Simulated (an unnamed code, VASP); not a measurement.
**TiAl3 in VASP and in the unnamed code**

```
Ti Al
1.0
    -1.92329    1.92329    4.09334
     1.92329   -1.92329    4.09334
     1.92329    1.92329   -4.09334
Ti Al
1 3
Direct
  0.00000 0.00000 0.00000
  0.50000 0.50000 0.00000
  0.75000 0.25000 0.50000
  0.25000 0.75000 0.50000
```

Alike in both runs: task single point; functional LDA; k mesh 16 × 16 × 16; occupations gaussian, width 0.15 eV; no spin polarisation.

|  | VASP | unnamed code |
| --- | --- | --- |
| version | VASP 6.6.1 | unnamed code |
| potentials or method | VASP PAW LDA potentials, release 64 (Ti_sv, Al) | scalar-relativistic, plane waves, PAW |
| plane-wave cutoff (eV) | 520 | 520 |
| valence electrons in the cell | 21 | 21 |

The unnamed code gave:

- gap on the k mesh at the Fermi level (eV): none
- pressure (GPa): 0.0
- traceless stress, the component that is largest in VASP (GPa): 6.44

Problem. What did VASP give for the same quantities?

Solution. gap on the k mesh at the Fermi level (eV): none; pressure (GPa): 0.2; traceless stress, the component that is largest in VASP (GPa): 6.44.

The unnamed code warns that its potentials were made for another functional, while VASP's fit it. LDA's correlation is that of Perdew and Zunger in VASP and of Perdew and Wang (1992) in the unnamed code. A gap of «none» marks a metal or a gap that the smearing closes.

Cost of the runs:

|  | VASP | unnamed code |
| --- | --- | --- |
| wall time | not given | 23 s |
| run on | 1 core | 2 threads |
| processor | Intel Xeon Platinum 8488C (Sapphire Rapids) | Arm Neoverse N1 |
| launch command | `mpirun -np 1 vasp_std > vasp.out` | `dft run input.yaml --threads 2 --pin off --max-ram 4096MiB --backend cpu --events-out ev --progress --plain --runs-dir out` |

Each time is that of a single run on a host shared with other jobs, which can slow it. A time includes anything else that the run computed. The unnamed code was a development build. These times show the scale of the cost.
